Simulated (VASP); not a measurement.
Crystal: GeSb4Se.

```
Ge Sb Se
1.0
     0.00000    4.25419    4.25419
     4.25419    0.00000    4.25419
     4.25419    4.25419    0.00000
Ge Sb Se
1 4 1
Direct
  0.00000 0.00000 0.00000
  0.87064 0.37645 0.37645
  0.37645 0.37645 0.37645
  0.37645 0.37645 0.87064
  0.37645 0.87064 0.37645
  0.75000 0.75000 0.75000
```

The cell was generated, and may not be a known phase.

* Program: VASP 6.6.1
* Task: relaxation of cell and atoms
* Functional: PBE
* Potentials or basis: VASP PAW PBE potentials, release 64 (Ge_d, Sb, Se)
* Cutoff: 600 eV
* k mesh: 4 × 4 × 4
* Occupations: gaussian, width 0.1 eV
* Spin: no spin polarisation

At the start: pressure 4.5 GPa; volume 25.66 Å³/atom.

Problem. How do energy, volume and symmetry change on relaxing?

Solution. Over 5 steps the energy falls by 26.0 meV/atom and the volume is 27.67 Å³/atom (+7.8 %); space group F-43m (No. 216, to 0.1 Å) before and after.

Step by step:
| step | energy change (eV) | largest force (eV/Å) | pressure (GPa) | volume (Å³) |
| --- | --- | --- | --- | --- |
| 1 | 0.0000 | 0.1630 | 4.47 | 153.99 |
| 2 | -0.1348 | 0.0999 | -1.38 | 170.50 |
| 3 | -0.1558 | 0.0462 | 0.03 | 165.73 |
| 4 | -0.1557 | 0.0494 | -0.04 | 165.97 |
| 5 | -0.1561 | 0.0396 | -0.07 | 166.04 |

Final structure:
```xyz
6
Lattice="0.0000 4.3625 4.3625 4.3625 0.0000 4.3625 4.3625 4.3625 0.0000" Properties=species:S:1:pos:R:3 pbc="T T T"
Ge    4.3625    4.3625    8.7249
Sb    3.2823    5.4426    5.4426
Sb    3.2823    3.2823    3.2823
Sb    5.4426    5.4426    3.2823
Sb    5.4426    3.2823    5.4426
Se    6.5437    6.5437    6.5437
```

Caveat: the highest band is partly filled, so the run has too few bands.

The PBE cell relaxation behind this (6 atoms in its input) took 95 s of wall time on one MPI rank of Intel Xeon 6975P-C (Granite Rapids). The command was `mpirun -np 1 vasp_std > vasp.out`. The host was shared, so the time is rough.
